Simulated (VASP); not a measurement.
# TeP (Pm-3m) in VASP: single point with r2SCAN

Aim: the single point of TeP with r2SCAN.

Everything below comes from runs of VASP 6.6.1. Logs are shortened: lines on timing, memory, paths and dates and some standing lists are left out, and cuts for length are marked.

**1. The cell of the first run**

It takes space group Pm-3m (No. 221, cubic). Conventional cell: a = 3.539 Å, b = 3.539 Å, c = 3.539 Å, α = 90.00°, β = 90.00°, γ = 90.00°. P (site symmetry m-3m) has 8 Te at 3.07 Å and 6 P at 3.54 Å within 4.0 Å. Te (site symmetry m-3m) has 8 P at 3.07 Å and 6 Te at 3.54 Å within 4.0 Å.

**2. Single point, r2SCAN**

Input file POSCAR:

```
TeP
1.0
    3.5392720000      0.0000000000      0.0000000000
    0.0000000000      3.5392720000      0.0000000000
    0.0000000000      0.0000000000      3.5392720000
P Te
1 1
Direct
    0.0000000000      0.0000000000      0.0000000000
    0.5000000000      0.5000000000      0.5000000000
```

Input file INCAR.step1:

```
PREC = Accurate
ENCUT = 550
ISMEAR = -1
SIGMA = 0.1
LREAL = False
LASPH = True
NELM = 120
NBANDS = 12
GGA = PE
ALGO = Normal
EDIFF = 1E-5
LWAVE = True
LCHARG = False
GGA_COMPAT = False
```

Input file INCAR.step2:

```
PREC = Accurate
ENCUT = 550
EDIFF = 1E-6
ISMEAR = -1
SIGMA = 0.1
LREAL = False
LASPH = True
NELM = 120
ALGO = Normal
ISIF = 2
LWAVE = False
LCHARG = True
METAGGA = R2SCAN
LMIXTAU = True
LELF = True
LVHAR = True
NBANDS = 12
ISTART = 1
GGA_COMPAT = False
```

Input file KPOINTS:

```
regular mesh
0
Gamma
  5 5 5
```

Potentials or basis: VASP PAW PBE potentials, release 64 (P, Te).

On the command line:

```bash
$ cat potpaw_PBE.64/P/POTCAR potpaw_PBE.64/Te/POTCAR > POTCAR
$ cp INCAR.step1 INCAR
$ mpirun -np 1 vasp_std > vasp.out
$ cp INCAR.step2 INCAR
$ mpirun -np 1 vasp_std > vasp.out
```

OUTCAR:

```text
PREC = Accurate
   ENCUT = 550
   EDIFF = 1E-6
   ISMEAR = -1
   LREAL = False
   LASPH = True
   NELM = 120
   ISIF = 2
   METAGGA = R2SCAN
   ISTART = 1

 ion  position               nearest neighbor table
   1  0.000  0.000  0.000-   2 3.07   2 3.07   2 3.07   2 3.07   2 3.07   2 3.07   2 3.07   2 3.07

   2  0.500  0.500  0.500-   1 3.07   1 3.07   1 3.07   1 3.07   1 3.07   1 3.07   1 3.07   1 3.07

  LATTYP: Found a simple cubic cell.
 ALAT       =     3.5392720000

  Lattice vectors:

 A1 = (   3.5392720000,   0.0000000000,   0.0000000000)
 A2 = (   0.0000000000,   3.5392720000,   0.0000000000)
 A3 = (   0.0000000000,   0.0000000000,   3.5392720000)

Analysis of symmetry for initial positions (statically):
=====================================================================
 Subroutine PRICEL returns:
 Original cell was already a primitive cell.

 Routine SETGRP: Setting up the symmetry group for a
 simple cubic supercell.

 Subroutine GETGRP returns: Found 48 space group operations
 (whereof 48 operations were pure point group operations)
 out of a pool of 48 trial point group operations.

The static configuration has the point symmetry O_h .

Analysis of symmetry for dynamics (positions and initial velocities):
=====================================================================
 Subroutine PRICEL returns:
 Original cell was already a primitive cell.

 Routine SETGRP: Setting up the symmetry group for a
 simple cubic supercell.

 Subroutine GETGRP returns: Found 48 space group operations
 (whereof 48 operations were pure point group operations)
 out of a pool of 48 trial point group operations.

The dynamic configuration has the point symmetry O_h .

 Subroutine INISYM returns: Found 48 space group operations
 (whereof 48 operations are pure point group operations),
 and found     1 'primitive' translations

----------------------------------------------------------------------------------------

                                     Primitive cell

  volume of cell :      44.3345

  direct lattice vectors                    reciprocal lattice vectors
     3.539272000  0.000000000  0.000000000     0.282543981  0.000000000  0.000000000
     0.000000000  3.539272000  0.000000000     0.000000000  0.282543981  0.000000000
     0.000000000  0.000000000  3.539272000     0.000000000  0.000000000  0.282543981

  length of vectors
     3.539272000  3.539272000  3.539272000     0.282543981  0.282543981  0.282543981

  position of ions in fractional coordinates (direct lattice)
     0.000000000  0.000000000  0.000000000
     0.500000000  0.500000000  0.500000000

  ion indices of the primitive-cell ions
   primitive index   ion index
                 1           1
                 2           2

----------------------------------------------------------------------------------------

 KPOINTS: regular mesh

Automatic generation of k-mesh.
 Grid dimensions read from file:
 generate k-points for:    5    5    5

 Generating k-lattice:

  Cartesian coordinates                     Fractional coordinates (reciprocal lattice)
     0.056508796  0.000000000  0.000000000     0.200000000  0.000000000  0.000000000
     0.000000000  0.056508796  0.000000000     0.000000000  0.200000000  0.000000000
     0.000000000  0.000000000  0.056508796     0.000000000  0.000000000  0.200000000

  Length of vectors
     0.056508796  0.056508796  0.056508796

  Shift w.r.t. Gamma in fractional coordinates (k-lattice)
     0.000000000  0.000000000  0.000000000

 Subroutine IBZKPT returns following result:
 ===========================================

 Found     10 irreducible k-points:

 Following reciprocal coordinates:
            Coordinates               Weight
  0.000000  0.000000  0.000000      1.000000
  0.200000  0.000000  0.000000      6.000000
  0.400000  0.000000  0.000000      6.000000
  0.200000  0.200000  0.000000     12.000000
  0.400000  0.200000  0.000000     24.000000
  0.400000  0.400000  0.000000     12.000000
  0.200000  0.200000  0.200000      8.000000
  0.400000  0.200000  0.200000     24.000000
  0.400000  0.400000  0.200000     24.000000
  0.400000  0.400000  0.400000      8.000000
   k-points           NKPTS =     10   k-points in BZ     NKDIM =     10   number of bands    NBANDS=     12
   number of dos      NEDOS =    301   number of ions     NIONS =      2
   total plane-waves  NPLWV =  21952
   dimension x,y,z NGX =    28 NGY =   28 NGZ =   28
   dimension x,y,z NGXF=    56 NGYF=   56 NGZF=   56
   ions per type =               1   1
   NGX,Y,Z   is equivalent  to a cutoff of  13.15, 13.15, 13.15 a.u.
   NGXF,Y,Z  is equivalent  to a cutoff of  26.30, 26.30, 26.30 a.u.
 SYSTEM =  unknown system
   PREC   = accura    normal or accurate (medium, high low for compatibility)
   ISTART =      1    job   : 0-new  1-cont  2-samecut
   ICHARG =      0    charge: 1-file 2-atom 10-const
   ISPIN  =      1    spin polarized calculation?
   LNONCOLLINEAR =      F non collinear calculations
   LSORBIT =      F    spin-orbit coupling
   LASPH  =      T    aspherical Exc in radial PAW
   ENCUT  =  550.0 eV  40.42 Ry    6.36 a.u.   6.77  6.77  6.77*2*pi/ulx,y,z
   NELM   =    120;   NELMIN=  2; NELMDL=  0     # of ELM steps
   EDIFF  = 0.1E-05   stopping-criterion for ELM
   LREAL  =      F    real-space projection
   EDIFFG = 0.1E-04   stopping-criterion for IOM
   NSW    =      0    number of steps for IOM
   IBRION =     -1    ionic relax: 0-MD 1-quasi-New 2-CG
   NFREE  =      0    steps in history (QN), initial steepest desc. (CG)
   ISIF   =      2    stress and relaxation
   ISYM   =      2    0-nonsym 1-usesym 2-fastsym
   POTIM  = 0.5000    time-step for ionic-motion
   TEBEG  =    0.0;   TEEND  =   0.0 temperature during run
   PSTRESS=    0.0 pullay stress
   NELECT =      11.0000    total number of electrons
   NUPDOWN=      -1.0000    fix difference up-down
   EMIN   =  10.00;   EMAX   =-10.00  energy-range for DOS
   EFERMI =   0.00;   METHOD = LEGACY
   ISMEAR =    -1;   SIGMA  =   0.10  broadening in eV -4-tet -1-fermi 0-gaus
   EFERMI_NEDOS =   21; number of points for ismear=-14 and -15
   IALGO  =     38    algorithm
   IMIX   =      4    mixing-type and parameters
     AMIX     =   0.40;   BMIX     =  1.00
     AMIX_MAG =   1.60;   BMIX_MAG =  1.00
  volume/ion in A,a.u.               =      22.17       149.59
  Fermi-wavevector in a.u.,A,eV,Ry     =   1.028707  1.943975 14.398209  1.058239
  Thomas-Fermi vector in A             =   2.162717
   LORBIT       =      0    0 simple, 1 ext, 2 COOP (PROOUT), +10 PAW based schemes
   METAGGA = R2SCAN    functional components
   LHFCALC =     F    Hartree Fock is set to
   AEXX    =    0.0000 exact exchange contribution
   IVDW    =     0    specifies the selected vdW correction
   LEPSILON=     F    determine dielectric tensor
   LRPA    =     F    only Hartree local field effects (RPA)
 non-spin polarized calculation
  energy-cutoff  :      550.00
  volume of cell :       44.33
 maximum number of plane-waves:      1310
 NGX is ok and might be reduce to    28

 number of electron      10.9999999 magnetization

 Free energy of the ion-electron system (eV)
  ---------------------------------------------------
  ext. energy  EPLUGINS =         0.00000000
  ---------------------------------------------------
  free energy    TOTEN  =       -32.81479104 eV

  energy without entropy =      -32.79841045  energy(sigma->0) =      -32.80660074

 E-fermi :   8.0517     XC(G=0): -11.0103

 val. band max:        7.5861558143   @ k =   0.4000   0.4000   0.4000
 cond. band min:       8.2243150635   @ k =   0.4000   0.4000   0.0000
 fundamental gap:      0.6381592492
 Fermi energy:         8.0517166422

 k-point     1 :       0.0000    0.0000    0.0000
  band No.  band energies     occupation
      1      -7.0494      2.00000
      2       0.7673      2.00000
      3       5.1348      2.00000
      4       5.1348      2.00000
      5       5.1348      2.00000
      6      11.5616      0.00000
      7      11.5616      0.00000
      8      12.4856      0.00000
      9      12.4856      0.00000
     10      12.4856      0.00000
     11      19.1816      0.00000
     12      19.1816      0.00000

 k-point     2 :       0.2000    0.0000    0.0000
  band No.  band energies     occupation
      1      -6.5908      2.00000
      2      -0.4693      2.00000
      3       5.1499      2.00000
      4       5.5987      2.00000
      5       5.5987      2.00000
      6      10.8740      0.00000
      7      11.3094      0.00000
      8      11.3094      0.00000
      9      12.0183      0.00000
     10      14.0858      0.00000
     11      18.8616      0.00000
     12      19.2873      0.00000

 k-point     3 :       0.4000    0.0000    0.0000
  band No.  band energies     occupation
      1      -5.2948      2.00000
      2      -2.8476      2.00000
      3       6.1534      2.00000
      4       6.9468      1.99997
      5       6.9468      1.99997
      6       8.3417      0.10431
      7       9.0132      0.00013
      8       9.0132      0.00013
      9      13.3795      0.00000
     10      15.7031      0.00000
     11      19.0057      0.00000
     12      20.4625      0.00000

 k-point     4 :       0.2000    0.2000    0.0000
  band No.  band energies     occupation
      1      -6.1395      2.00000
      2      -0.8506      2.00000
      3       3.3407      2.00000
      4       6.0439      2.00000
      5       7.1842      1.99966
      6       8.3498      0.09658
      7      10.7818      0.00000
      8      12.0043      0.00000
      9      13.6600      0.00000
     10      15.1918      0.00000
     11      17.2333      0.00000
     12      17.3268      0.00000

 k-point     5 :       0.4000    0.2000    0.0000
  band No.  band energies     occupation
      1      -4.8802      2.00000
      2      -2.5465      2.00000
      3       3.5279      2.00000
      4       5.4939      2.00000
      5       7.3146      1.99874
      6       8.8012      0.00111
      7       9.1551      0.00003
      8      10.7177      0.00000
      9      15.1483      0.00000
     10      16.6228      0.00000
     11      17.2642      0.00000
     12      19.1595      0.00000

 k-point     6 :       0.4000    0.4000    0.0000
  band No.  band energies     occupation
      1      -3.8299      2.00000
      2      -2.1838      2.00000
      3       1.6417      2.00000
      4       2.7277      2.00000
      5       8.2243      0.30220
      6       9.1599      0.00003
      7      10.3342      0.00000
      8      11.3558      0.00000
      9      15.3017      0.00000
     10      15.6399      0.00000
     11      16.0940      0.00000
     12      16.4887      0.00000

 k-point     7 :       0.2000    0.2000    0.2000
  band No.  band energies     occupation
      1      -5.6961      2.00000
      2      -1.0215      2.00000
      3       3.8210      2.00000
      4       3.8210      2.00000
      5       7.4052      1.99689
      6       9.2692      0.00001
      7      10.2524      0.00000
      8      10.2524      0.00000
      9      15.5017      0.00000
     10      15.5017      0.00000
     11      18.2825      0.00000
     12      18.2825      0.00000

 k-point     8 :       0.4000    0.2000    0.2000
  band No.  band energies     occupation
      1      -4.4754      2.00000
      2      -2.2646      2.00000
      3       3.3943      2.00000
      4       5.1026      2.00000
      5       5.2276      2.00000
      6       7.5059      1.99151
      7      10.3720      0.00000
      8      10.7709      0.00000
      9      16.6046      0.00000
     10      16.6606      0.00000
     11      16.8164      0.00000
     12      18.5120      0.00000

 k-point     9 :       0.4000    0.4000    0.2000
  band No.  band energies     occupation
      1      -3.4672      2.00000
      2      -1.9175      2.00000
      3       2.1317      2.00000
      4       3.0571      2.00000
      5       5.8409      2.00000
      6       7.3120      1.99878
      7       9.0350      0.00011
      8      10.0191      0.00000
      9      16.4451      0.00000
     10      17.9793      0.00000
     11      18.1116      0.00000
     12      19.4738      0.00000

 k-point    10 :       0.4000    0.4000    0.4000
  band No.  band energies     occupation
      1      -2.6482      2.00000
      2      -1.4438      2.00000
      3       3.3895      2.00000
      4       3.5598      2.00000
      5       3.5598      2.00000
      6       6.0237      2.00000
      7       6.0237      2.00000
      8       7.5862      1.98116
      9      19.5100      0.00000
     10      20.9873      0.00000
     11      20.9873      0.00000
     12      23.2132      0.00000

------------------------ aborting loop because EDIFF is reached ----------------------------------------

  FORCE on cell =-STRESS in cart. coord.  units (eV):
  Direction    XX          YY          ZZ          XY          YZ          ZX
  --------------------------------------------------------------------------------------
  -------------------------------------------------------------------------------------
  Total       -1.2018608     -1.2018608     -1.2018608     -0.0000000     -0.0000000      0.0000000
  in kB      -43.4333112    -43.4333112    -43.4333112     -0.0000000     -0.0000000      0.0000000
  external PRESSURE =     -43.4333112 kB  Pullay stress =       0.0000000 kB

 VOLUME and BASIS-vectors are now :
 -----------------------------------------------------------------------------
  energy-cutoff  :      550.00
  volume of cell :       44.33
      direct lattice vectors                 reciprocal lattice vectors
     3.539272000  0.000000000  0.000000000     0.282543981  0.000000000  0.000000000
     0.000000000  3.539272000  0.000000000     0.000000000  0.282543981  0.000000000
     0.000000000  0.000000000  3.539272000     0.000000000  0.000000000  0.282543981

 POSITION                                       TOTAL-FORCE (eV/Angst)
 -----------------------------------------------------------------------------------
      0.00000      0.00000      0.00000         0.000000      0.000000      0.000000
      1.76964      1.76964      1.76964         0.000000      0.000000      0.000000
 -----------------------------------------------------------------------------------
    total drift:                               -0.000000      0.000000      0.000000

  FREE ENERGIE OF THE ION-ELECTRON SYSTEM (eV)
  ---------------------------------------------------
  free  energy   TOTEN  =       -32.8147910378 eV

  energy  without entropy=      -32.7984104518  energy(sigma->0) =      -32.80660074
```

Run time: 53 s. Hardware: 1 thread of Intel Xeon (Emerald Rapids), shared host; peak memory 0.16 GiB.

What came out:

| Quantity | Value |
| --- | --- |
| Free energy | -32.8148 eV |
| Pressure | -4.3 GPa |
| Band gap on the k mesh | zero (an odd number of electrons rules out a gap without spin polarisation) |

Levels at points of the mesh, in eV from the Fermi level:
| k point | band 1 | band 2 | band 3 | band 4 | band 5 | band 6 | band 7 | band 8 | band 9 | band 10 |
| --- | --- | --- | --- | --- | --- | --- | --- | --- | --- | --- |
| (0.00, 0.00, 0.00) | -15.10 | -7.28 | -2.92 | -2.92 | -2.92 | 3.51 | 3.51 | 4.43 | 4.43 | 4.43 |

Caveat: the cell stands under tension; the PAW data sets were made with another functional, which shifts forces and pressure a little; spin-orbit coupling is left out, which moves the levels of the heavy elements; an odd number of electrons without spin polarisation forces a metal; a magnetic or distorted state may lie lower.

The gap in the log of VASP goes by the Fermi energy; the results here count the filled bands.